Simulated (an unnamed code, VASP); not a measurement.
# TiTeSe in VASP and in the unnamed code

Contents of POSCAR:

```
TiTeSe
1.0
    3.5579519649      0.0000000000      0.0000000000
   -1.7789759825      3.0812763389      0.0000000000
    0.0000000000      0.0000000000      6.4057816600
Ti Te Se
1 1 1
Direct
    0.0000000000      0.0000000000      0.9787150000
    0.6666666667      0.3333333333      0.2516680000
    0.3333333333      0.6666666667      0.7696180000
```

Contents of INCAR.step1:

```
SYSTEM = TiTeSe
  PREC = Accurate
  ENCUT = 550
  ISMEAR = -1
  SIGMA = 0.1
  LREAL = .False.
  LASPH = .True.
  NELM = 120
  NBANDS = 19
  GGA = PE
  ALGO = Normal
  EDIFF = 1E-5
  LWAVE = .True.
  LCHARG = .False.
  GGA_COMPAT = .False.
```

File INCAR.step2:

```
SYSTEM = TiTeSe
  PREC = Accurate
  ENCUT = 550
  EDIFF = 1E-6
  ISMEAR = -1
  SIGMA = 0.1
  LREAL = .False.
  LASPH = .True.
  NELM = 120
  ALGO = Normal
  ISIF = 2
  LWAVE = .False.
  LCHARG = .True.
  METAGGA = R2SCAN
  LMIXTAU = .True.
  LELF = .True.
  LVHAR = .True.
  NBANDS = 19
  ISTART = 1
  GGA_COMPAT = .False.
```

File KPOINTS:

```
regular mesh
0
Gamma
  5 5 3
  0 0 0
```

Input for the unnamed code:

```yaml
crystal:
  lattice:
    - [3.5579519649129754, 0.0, 0.0]
    - [-1.7789759824564877, 3.081276338881791, 0.0]
    - [0.0, 0.0, 6.405781660001586]
  atoms:
    - { symbol: Ti, position: [0.0, 0.0, 0.978715] }
    - { symbol: Te, position: [0.6666666666666666, 0.3333333333333333, 0.251668] }
    - { symbol: Se, position: [0.3333333333333333, 0.6666666666666666, 0.769618] }
basis:
  ecutwfc: 600.0
kpoints:
  mp_grid:
    grid: [5, 5, 3]
hamiltonian:
  xc: r2scan
  pseudopotentials:
    kind: paw
scf:
  occupations:
    method: fermi_dirac
    width: 0.1
output:
  stress: true
```

Alike in both runs: task single point; functional r2SCAN; k mesh 5 × 5 × 3; occupations fermi-dirac, width 0.1 eV; no spin polarisation.

```csv
,VASP,unnamed code
version,VASP 6.6.1,unnamed code
potentials or method,"VASP PAW PBE potentials, release 64 (Ti_sv, Te, Se), cutoff 550 eV","plane waves, PAW"
valence electrons in the cell,24,44
```

```tsv
	VASP	unnamed code	unnamed code less VASP
pressure (GPa)	9.3	9.1	-0.21
traceless stress, the component that is largest in VASP (GPa)	0.34	0.36	+0.026
```

VASP's potentials were made for PBE, not for r2SCAN. The functional is the same, so the differences come from potentials, cutoffs and numerics. VASP's potentials hold 24 valence electrons a cell and the unnamed code's 44, so a difference there can come from the potentials and not from the codes.

The k mesh is coarse, so the values compare programs but aren't converged. Spin-orbit coupling is off throughout.
